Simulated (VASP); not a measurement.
Runs of VASP 6.6.1 on AgCl. The structure is that of space group Fm-3m (No. 225), or close to it. The cells are those of the table. 

```tsv
cell	gap on the mesh (eV)	pressure (GPa)
a = 3.902, b = 3.902, c = 3.883 Å, angles 60.2, 60.2, 59.7°, 2 atoms	0.61	-4.9
a = 3.883, b = 3.883, c = 3.922 Å, angles 59.7, 59.7, 60.7°, 2 atoms	0.58	-4.9
a = 3.961, b = 3.961, c = 3.922 Å, angles 60.3, 60.3, 59.3°, 2 atoms	(a)	(b)
a = 3.961, b = 3.961, c = 4.000 Å, angles 59.7, 59.7, 60.7°, 2 atoms	0.60	-7.1
```

Alike in all rows: task electric field gradients; level LDA; potentials or basis VASP PAW LDA potentials, release 64 (Ag, Cl); no spin polarisation; k mesh 8 × 8 × 8; cutoff (eV) 400; smearing fermi-dirac 0.02 eV.

Q: Fill in the values left out.

A: (a) 0.59; (b) -6.4.

Caveats: the cell stands under tension; semilocal functionals underestimate gaps, and a narrow one can read as zero.

A k mesh can miss the band edges, and the runs leave out spin-orbit coupling on Ag.

Run times: 4 timed runs behind this (inputs of 2 atoms) needed 22 to 24 s of wall time each, on one MPI rank of Intel Xeon Platinum 8259CL (Skylake/Cascade Lake). Launch command: `mpirun -np 1 vasp_std > vasp.out`. The hosts were shared with other jobs, which can slow a run.
